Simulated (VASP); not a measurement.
# HfTeS (P3m1) in VASP: a series of runs, part 2 of 3

VASP 6.6.1. Earlier steps stand in the parts before.

## (3) Single point, LDA

This run uses another cell than the first one, of 17.26 Å³/atom, 1.056 times its volume.

File INCAR:

```
SYSTEM = HfTeS
  ALGO = Normal
  EDIFF = 1E-6
  ENCUT = 500
  GGA = CA
  GGA_COMPAT = .False.
  ISIF = 2
  ISMEAR = -1
  LASPH = .True.
  LCHARG = .False.
  LREAL = .False.
  LWAVE = .False.
  NBANDS = 18
  NELM = 120
  PREC = Accurate
  SIGMA = 0.05
```

File KPOINTS:

```
k-points
0
Gamma
  6 6 4
  0 0 0
```

File POSCAR:

```
HfTeS
1.0
    3.2504462144      0.0000000025      0.0000000000
   -1.6252231093      2.8149689941      0.0000000000
    0.0000000000      0.0000000000      5.6578189339
Hf Te S
1 1 1
Direct
    0.3333333333      0.6666666667      0.0281081992
    0.0000000000      0.0000000000      0.6776382394
    0.6666666667      0.3333333333      0.2942545614
```

Potentials or basis: VASP PAW LDA potentials, release 64 (Hf_pv, Te, S).

Started as:

```
$ cat potpaw_LDA.64/Hf_pv/POTCAR potpaw_LDA.64/Te/POTCAR potpaw_LDA.64/S/POTCAR > POTCAR
$ mpirun -np 1 vasp_std > vasp.out
```

OUTCAR:

```text
SYSTEM = HfTeS
   EDIFF = 1E-6
   ENCUT = 500
   GGA = CA
   ISIF = 2
   ISMEAR = -1
   LASPH = .True.
   LREAL = .False.
   NELM = 120
   PREC = Accurate

 ion  position               nearest neighbor table
   1  0.333  0.667  0.028-   3 2.41   3 2.41   3 2.41   2 2.73   2 2.73   2 2.73
   2  0.000  0.000  0.678-   1 2.73   1 2.73   1 2.73   3 2.87   3 2.87   3 2.87
   3  0.667  0.333  0.294-   1 2.41   1 2.41   1 2.41   2 2.87   2 2.87   2 2.87

  LATTYP: Found a hexagonal cell.
 ALAT       =     3.2504462144
 C/A-ratio  =     1.7406283817

  Lattice vectors:

 A1 = (   3.2504462144,   0.0000000025,   0.0000000000)
 A2 = (  -1.6252231093,   2.8149689941,   0.0000000000)
 A3 = (   0.0000000000,   0.0000000000,   5.6578189339)

Analysis of symmetry for initial positions (statically):
=====================================================================
 Subroutine PRICEL returns:
 Original cell was already a primitive cell.

 Routine SETGRP: Setting up the symmetry group for a
 hexagonal supercell.

 Subroutine GETGRP returns: Found  6 space group operations
 (whereof  6 operations were pure point group operations)
 out of a pool of 24 trial point group operations.

The static configuration has the point symmetry C_3v.

Analysis of symmetry for dynamics (positions and initial velocities):
=====================================================================
 Subroutine PRICEL returns:
 Original cell was already a primitive cell.

 Routine SETGRP: Setting up the symmetry group for a
 hexagonal supercell.

 Subroutine GETGRP returns: Found  6 space group operations
 (whereof  6 operations were pure point group operations)
 out of a pool of 24 trial point group operations.

The dynamic configuration has the point symmetry C_3v.

 Subroutine INISYM returns: Found  6 space group operations
 (whereof  6 operations are pure point group operations),
 and found     1 'primitive' translations

----------------------------------------------------------------------------------------

                                     Primitive cell

  volume of cell :      51.7685

  direct lattice vectors                    reciprocal lattice vectors
     3.250446214  0.000000003  0.000000000     0.307650068  0.177621850  0.000000000
    -1.625223109  2.814968994  0.000000000    -0.000000000  0.355243700  0.000000000
     0.000000000  0.000000000  5.657818934     0.000000000  0.000000000  0.176746554

  length of vectors
     3.250446214  3.250446214  5.657818934     0.355243700  0.355243700  0.176746554

  position of ions in fractional coordinates (direct lattice)
     0.333333333  0.666666667  0.028108199
     0.000000000  0.000000000  0.677638239
     0.666666667  0.333333333  0.294254561

  ion indices of the primitive-cell ions
   primitive index   ion index
                 1           1
                 2           2
                 3           3

----------------------------------------------------------------------------------------

 KPOINTS: k-points

Automatic generation of k-mesh.
 Grid dimensions read from file:
 generate k-points for:    6    6    4

 Generating k-lattice:

  Cartesian coordinates                     Fractional coordinates (reciprocal lattice)
     0.051275011  0.029603642  0.000000000     0.166666667 -0.000000000  0.000000000
    -0.000000000  0.059207283  0.000000000     0.000000000  0.166666667  0.000000000
     0.000000000  0.000000000  0.044186639     0.000000000  0.000000000  0.250000000

  Length of vectors
     0.059207283  0.059207283  0.044186639

  Shift w.r.t. Gamma in fractional coordinates (k-lattice)
     0.000000000  0.000000000  0.000000000

 Subroutine IBZKPT returns following result:
 ===========================================

 Found     24 irreducible k-points:

 Following reciprocal coordinates:
            Coordinates               Weight
  0.000000  0.000000  0.000000      1.000000
  0.166667 -0.000000  0.000000      6.000000
  0.333333  0.000000  0.000000      6.000000
  0.500000 -0.000000  0.000000      3.000000
  0.166667  0.166667  0.000000      6.000000
  0.333333  0.166667  0.000000     12.000000
[... 16 lines left out ...]
  0.333333  0.166667  0.500000     12.000000
  0.333333  0.333333  0.500000      2.000000
   k-points           NKPTS =     24   k-points in BZ     NKDIM =     24   number of bands    NBANDS=     18
   number of dos      NEDOS =    301   number of ions     NIONS =      3
   total plane-waves  NPLWV =  24192
   dimension x,y,z NGX =    24 NGY =   24 NGZ =   42
   dimension x,y,z NGXF=    48 NGYF=   48 NGZF=   84
   ions per type =               1   1   1
   NGX,Y,Z   is equivalent  to a cutoff of  12.27, 12.27, 12.34 a.u.
   NGXF,Y,Z  is equivalent  to a cutoff of  24.55, 24.55, 24.68 a.u.
 SYSTEM =  HfTeS
   PREC   = accura    normal or accurate (medium, high low for compatibility)
   ISTART =      0    job   : 0-new  1-cont  2-samecut
   ICHARG =      2    charge: 1-file 2-atom 10-const
   ISPIN  =      1    spin polarized calculation?
   LNONCOLLINEAR =      F non collinear calculations
   LSORBIT =      F    spin-orbit coupling
   LASPH  =      T    aspherical Exc in radial PAW
   ENCUT  =  500.0 eV  36.75 Ry    6.06 a.u.   5.93  5.93 10.32*2*pi/ulx,y,z
   NELM   =    120;   NELMIN=  2; NELMDL= -5     # of ELM steps
   EDIFF  = 0.1E-05   stopping-criterion for ELM
   LREAL  =      F    real-space projection
   EDIFFG = 0.1E-04   stopping-criterion for IOM
   NSW    =      0    number of steps for IOM
   IBRION =     -1    ionic relax: 0-MD 1-quasi-New 2-CG
   NFREE  =      0    steps in history (QN), initial steepest desc. (CG)
   ISIF   =      2    stress and relaxation
   ISYM   =      2    0-nonsym 1-usesym 2-fastsym
   POTIM  = 0.5000    time-step for ionic-motion
   TEBEG  =    0.0;   TEEND  =   0.0 temperature during run
   PSTRESS=    0.0 pullay stress
   NELECT =      22.0000    total number of electrons
   NUPDOWN=      -1.0000    fix difference up-down
   EMIN   =  10.00;   EMAX   =-10.00  energy-range for DOS
   EFERMI =   0.00;   METHOD = LEGACY
   ISMEAR =    -1;   SIGMA  =   0.05  broadening in eV -4-tet -1-fermi 0-gaus
   EFERMI_NEDOS =   21; number of points for ismear=-14 and -15
   IALGO  =     38    algorithm
   IMIX   =      4    mixing-type and parameters
     AMIX     =   0.40;   BMIX     =  1.00
     AMIX_MAG =   1.60;   BMIX_MAG =  1.00
  volume/ion in A,a.u.               =      17.26       116.45
  Fermi-wavevector in a.u.,A,eV,Ry     =   1.230818  2.325909 20.611642  1.514913
  Thomas-Fermi vector in A             =   2.365652
   LORBIT       =      0    0 simple, 1 ext, 2 COOP (PROOUT), +10 PAW based schemes
   GGA     = CA    functional components
   LHFCALC =     F    Hartree Fock is set to
   AEXX    =    0.0000 exact exchange contribution
   IVDW    =     0    specifies the selected vdW correction
   LEPSILON=     F    determine dielectric tensor
   LRPA    =     F    only Hartree local field effects (RPA)
 non-spin polarized calculation
  energy-cutoff  :      500.00
  volume of cell :       51.77
 maximum number of plane-waves:      1340
   NGX = 11   NGY = 11   NGZ = 21

 number of electron      21.9999999 magnetization

 Free energy of the ion-electron system (eV)
  ---------------------------------------------------
  ext. energy  EPLUGINS =         0.00000000
  ---------------------------------------------------
  free energy    TOTEN  =       -21.34428507 eV

  energy without entropy =      -21.33071583  energy(sigma->0) =      -21.33750045

 E-fermi :   9.8524     XC(G=0): -11.9811

 val. band max:        9.8234694656   @ k =   0.3333   0.0000   0.2500
 cond. band min:       9.8961206151   @ k =   0.1667  -0.0000   0.5000
 fundamental gap:      0.0726511494
 Fermi energy:         9.8524005028

 k-point     1 :       0.0000    0.0000    0.0000
  band No.  band energies     occupation
      1     -20.5990      2.00000
      2     -20.2098      2.00000
      3     -20.2098      2.00000
      4      -6.1760      2.00000
      5      -2.5324      2.00000
      6       1.7163      2.00000
[... 10 lines left out ...]
     17      14.3439      0.00000
     18      18.0115      0.00000
[... 463 lines left out ...]
 k-point    24 :       0.3333    0.3333    0.5000
  band No.  band energies     occupation
      1     -20.6537      2.00000
      2     -20.6209      2.00000
      3     -20.4344      2.00000
      4      -3.4156      2.00000
      5      -1.2588      2.00000
      6       3.5855      2.00000
[... 10 lines left out ...]
     17      18.2846      0.00000
     18      19.1992      0.00000

------------------------ aborting loop because EDIFF is reached ----------------------------------------

  FORCE on cell =-STRESS in cart. coord.  units (eV):
  Direction    XX          YY          ZZ          XY          YZ          ZX
  --------------------------------------------------------------------------------------
  -------------------------------------------------------------------------------------
  Total        9.8599128      9.8599128      9.9383264      0.0000000      0.0000000     -0.0000000
  in kB      305.1532580    305.1532580    307.5800720      0.0000000      0.0000000     -0.0000000
  external PRESSURE =     305.9621960 kB  Pullay stress =       0.0000000 kB

 VOLUME and BASIS-vectors are now :
 -----------------------------------------------------------------------------
  energy-cutoff  :      500.00
  volume of cell :       51.77
      direct lattice vectors                 reciprocal lattice vectors
     3.250446214  0.000000003  0.000000000     0.307650068  0.177621850  0.000000000
    -1.625223109  2.814968994  0.000000000    -0.000000000  0.355243700  0.000000000
     0.000000000  0.000000000  5.657818934     0.000000000  0.000000000  0.176746554

 POSITION                                       TOTAL-FORCE (eV/Angst)
 -----------------------------------------------------------------------------------
     -0.00000      1.87665      0.15903         0.000000     -0.000000      0.047353
      0.00000      0.00000      3.83395        -0.000000     -0.000000     -0.072051
      1.62522      0.93832      1.66484         0.000000      0.000000      0.024698
 -----------------------------------------------------------------------------------
    total drift:                               -0.000000     -0.000000     -0.000040

  FREE ENERGIE OF THE ION-ELECTRON SYSTEM (eV)
  ---------------------------------------------------
  free  energy   TOTEN  =       -21.3442850730 eV

  energy  without entropy=      -21.3307158283  energy(sigma->0) =      -21.33750045
```

stdout:

```text
POSCAR found type information on POSCAR HfTeS
 POSCAR found :  3 types and       3 ions
 scaLAPACK will be used
 LDA part: xc-table for (Slater(with rela. corr.)+CA(PZ))
 , standard interpolation
 POSCAR, INCAR and KPOINTS ok, starting setup
 FFT: planning ... GRIDC
 FFT: planning ... GRID_SOFT
 FFT: planning ... GRID
 WAVECAR not read
 entering main loop
```

Run time: 25 s. Hardware: 1 thread of AMD EPYC 7R13, shared host; peak memory 0.13 GiB.

What came out:

| Item | Value |
| --- | --- |
| Free energy | -21.3443 eV |
| Pressure | 30.6 GPa |
| Largest force | 0.072 eV/Å |
| Band gap on the k mesh | zero (band 11 reaches 11.23 eV, above the bottom of band 12 at 9.32 eV) |

Forces in eV/Å, atoms in the order of the input:
```
Hf   0.000  0.000  0.047
Te   0.000  0.000 -0.072
S    0.000  0.000  0.025
```

Stress tensor (GPa, compression positive):
```
30.52  0.00  0.00
 0.00 30.52  0.00
 0.00  0.00 30.76
```

Levels at points of the mesh, in eV from the Fermi level:
```
           k point  band 8  band 9  band 10  band 11  band 12  band 13  band 14  band 15
(0.00, 0.00, 0.00)   -2.91   -0.48     0.90     1.38     1.38     2.17     2.17     3.97
(0.50, 0.00, 0.00)   -4.16   -3.30    -2.99    -1.25    -0.54     3.48     5.12     5.67
(0.00, 0.00, 0.50)   -2.75   -2.75     0.79     0.79     1.55     1.55     2.17     5.97
(0.50, 0.00, 0.50)   -4.37   -3.80    -1.67    -0.47     0.14     3.17     4.08     4.60
```

Caveat: the k points lie up to 0.37 Å⁻¹ apart; spin-orbit coupling is left out, which moves the levels of the heavy elements.

## (4) Single point, LDA

This run uses another cell than the first one, of 18.54 Å³/atom, 1.135 times its volume.

File INCAR:

```
ALGO     = Normal         # electronic algorithm
EDIFF    = 1E-6           # SCF threshold, eV
ENCUT    = 500            # plane-wave cutoff, eV
GGA_COMPAT= False        
ISIF     = 2              # what is computed and relaxed
ISMEAR   = -1             # smearing method
LASPH    = True           # aspherical terms in the spheres
LCHARG   = False          # write CHGCAR
LREAL    = False          # projectors in reciprocal space
LWAVE    = False          # write WAVECAR
NBANDS   = 18             # bands
NELM     = 120            # most SCF steps
PREC     = Accurate       # precision mode
SIGMA    = 0.05           # smearing width, eV
```

File KPOINTS:

```
k-points
0
Gamma
  6 6 4
```

File POSCAR:

```
HfTeS
1.0
    3.3572680580      0.0000000025      0.0000000000
   -1.6786340312      2.9074794243      0.0000000000
    0.0000000000      0.0000000000      5.6991955554
Hf Te S
1 1 1
Direct
    0.3333333333      0.6666666667      0.0289290666
    0.0000000000      0.0000000000      0.6852966459
    0.6666666667      0.3333333333      0.2857752875
```

Potentials or basis: VASP PAW LDA potentials, release 64 (Hf_pv, Te, S).

Started as:

```
$ cat potpaw_LDA.64/Hf_pv/POTCAR potpaw_LDA.64/Te/POTCAR potpaw_LDA.64/S/POTCAR > POTCAR
$ mpirun -np 1 vasp_std > vasp.out
```

OUTCAR:

```text
EDIFF = 1E-6
   ENCUT = 500
   ISIF = 2
   ISMEAR = -1
   LASPH = True
   LREAL = False
   NELM = 120
   PREC = Accurate

 ion  position               nearest neighbor table
   1  0.333  0.667  0.029-   3 2.43   3 2.43   3 2.43   2 2.76   2 2.76   2 2.76
   2  0.000  0.000  0.685-   1 2.76   1 2.76   1 2.76   3 2.99   3 2.99   3 2.99
   3  0.667  0.333  0.286-   1 2.43   1 2.43   1 2.43   2 2.99   2 2.99   2 2.99

  LATTYP: Found a hexagonal cell.
 ALAT       =     3.3572680580
 C/A-ratio  =     1.6975694097

  Lattice vectors:

[... 692 lines left out ...]
  Direction    XX          YY          ZZ          XY          YZ          ZX
  --------------------------------------------------------------------------------------
  -------------------------------------------------------------------------------------
  Total        7.0606946      7.0606946      7.0994935     -0.0000000     -0.0000000      0.0000000
  in kB      203.3488774    203.3488774    204.4662932     -0.0000000     -0.0000000      0.0000000
  external PRESSURE =     203.7213493 kB  Pullay stress =       0.0000000 kB

 VOLUME and BASIS-vectors are now :
 -----------------------------------------------------------------------------
  energy-cutoff  :      500.00
  volume of cell :       55.63
      direct lattice vectors                 reciprocal lattice vectors
     3.357268058  0.000000003  0.000000000     0.297861232  0.171970263  0.000000000
    -1.678634031  2.907479424  0.000000000    -0.000000000  0.343940525  0.000000000
     0.000000000  0.000000000  5.699195555     0.000000000  0.000000000  0.175463360

 POSITION                                       TOTAL-FORCE (eV/Angst)
 -----------------------------------------------------------------------------------
     -0.00000      1.93832      0.16487        -0.000000      0.000000      0.043275
      0.00000      0.00000      3.90564        -0.000000     -0.000000     -0.053943
      1.67863      0.96916      1.62869         0.000000      0.000000      0.010668
 -----------------------------------------------------------------------------------
    total drift:                               -0.000000     -0.000000      0.000152

  FREE ENERGIE OF THE ION-ELECTRON SYSTEM (eV)
  ---------------------------------------------------
  free  energy   TOTEN  =       -21.9480899222 eV

  energy  without entropy=      -21.9344134115  energy(sigma->0) =      -21.94125167
```

It took 24 s on 1 thread of AMD EPYC 7R13, shared host; peak memory 0.13 GiB.

What came out:

```
Free energy            : -21.9481 eV
Pressure               : 20.4 GPa
Largest force          : 0.054 eV/Å
Band gap on the k mesh : zero (band 11 reaches 10.05 eV, above the bottom of band 12 at 8.46 eV)
```

Forces in eV/Å, atoms in the order of the input:
```
Hf   0.000  0.000  0.043
Te   0.000  0.000 -0.054
S    0.000  0.000  0.011
```

Stress tensor (GPa, compression positive):
```
20.33  0.00  0.00
 0.00 20.33  0.00
 0.00  0.00 20.45
```

Caveat: the k points lie up to 0.36 Å⁻¹ apart; spin-orbit coupling is left out, which moves the levels of the heavy elements.

(Continued in part 3 of 3.)
